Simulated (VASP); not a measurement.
Set up this calculation in VASP 6.6.1, as the native input.

```yaml
Task: single point
Functional: PBE
Potentials_or_basis: VASP PAW PBE potentials, release 64 (Te)
Cutoff: 500 eV
k_mesh: 8 × 8 × 6
Occupations: methfessel-paxton, width 0.1 eV
Spin: no spin polarisation
Dipole_correction: no
Further_INCAR_settings: ALGO = Normal; EDIFF = 1e-06; NBANDS = 16
```

The structure of Te lies in POSCAR:

```
Te
1.0
    4.5302708278      0.0000000000      0.0000000000
   -2.2651354139      3.9233296229      0.0000000000
    0.0000000000      0.0000000000      5.9374277250
Te
3
Direct
    0.2684005468      1.0000000000      0.3333333333
    0.0000000000      0.2684005468      0.6666666667
    0.7315994532      0.7315994532      0.0000000000
```

These files were run (other wordings do the same):

INCAR

```
PREC     = Accurate       # precision mode
ENCUT    = 500            # plane-wave cutoff, eV
EDIFF    = 1E-6           # SCF threshold, eV
ISMEAR   = 1              # smearing method
SIGMA    = 0.1            # smearing width, eV
LREAL    = F              # projectors in reciprocal space
LASPH    = T              # aspherical terms in the spheres
NELM     = 120            # most SCF steps
ALGO     = Normal         # electronic algorithm
ISIF     = 2              # what is computed and relaxed
LWAVE    = F              # write WAVECAR
LCHARG   = F              # write CHGCAR
GGA      = PE             # functional
NBANDS   = 16             # bands
GGA_COMPAT= F
```

KPOINTS

```
regular mesh
0
Gamma
  8 8 6
```

Potentials or basis: VASP PAW PBE potentials, release 64 (Te).

The run is started by

```console
$ cat potpaw_PBE.64/Te/POTCAR > POTCAR
$ mpirun -np 1 vasp_std > vasp.out
```

It gave:

| Item | Value |
| --- | --- |
| Pressure | 0.0 GPa |
| Band gap on the k mesh | 0.46 eV (least direct gap 0.58 eV) |

Caveat: spin-orbit coupling is left out, which moves the levels of the heavy elements.

Run time: 46 s on 1 thread of Intel Xeon 8481C, with other jobs on the host, peak memory 0.26 GiB.
